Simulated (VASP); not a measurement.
**Co: single point with r2SCAN**

Crystal: Co.

```
Co
1.0
     2.35118    0.00000    0.00000
    -1.17559    2.03619    0.00000
     0.00000    0.00000    7.66167
Co
4
Direct
  0.00000 0.00000 0.00000
  0.00000 0.00000 0.50000
  0.33333 0.66667 0.25000
  0.66667 0.33333 0.75000
```

```yaml
Program: VASP 6.6.1
Task: single point
Functional: r2SCAN
Potentials_or_basis: VASP PAW PBE potentials, release 64 (Co)
Cutoff: 520 eV
k_mesh: 17 × 17 × 5
Occupations: fermi-dirac, width 0.1 eV
Spin: no spin polarisation
Dipole_correction: no
Further_INCAR_settings: ALGO = Normal; EDIFF = 1e-07; NBANDS = 26
```

```json
{"Pressure": "28.7 GPa", "Band gap on the k mesh": "zero (bands 18 and 19 overlap by 1.28 eV)"}
```

Stress tensor (GPa, compression positive):
```
28.59  0.00  0.00
 0.00 28.59  0.00
 0.00  0.00 28.77
```

Levels at points of the mesh, in eV from the Fermi level:
| k point | band 15 | band 16 | band 17 | band 18 | band 19 | band 20 | band 21 | band 22 |
| --- | --- | --- | --- | --- | --- | --- | --- | --- |
| (0.00, 0.00, 0.00) | -1.95 | -1.09 | -1.09 | -0.61 | -0.61 | -0.33 | -0.25 | -0.25 |

Wall time 12 min on 1 thread of Intel Xeon 8259CL, on a shared host, peak memory 0.21 GiB.

Caveat: the cell stands under pressure; the PAW data sets were made with another functional, which shifts forces and pressure a little; the run has no spin polarisation. Spin polarisation is off, so any magnetic state and its effect on volume and gap are missing.
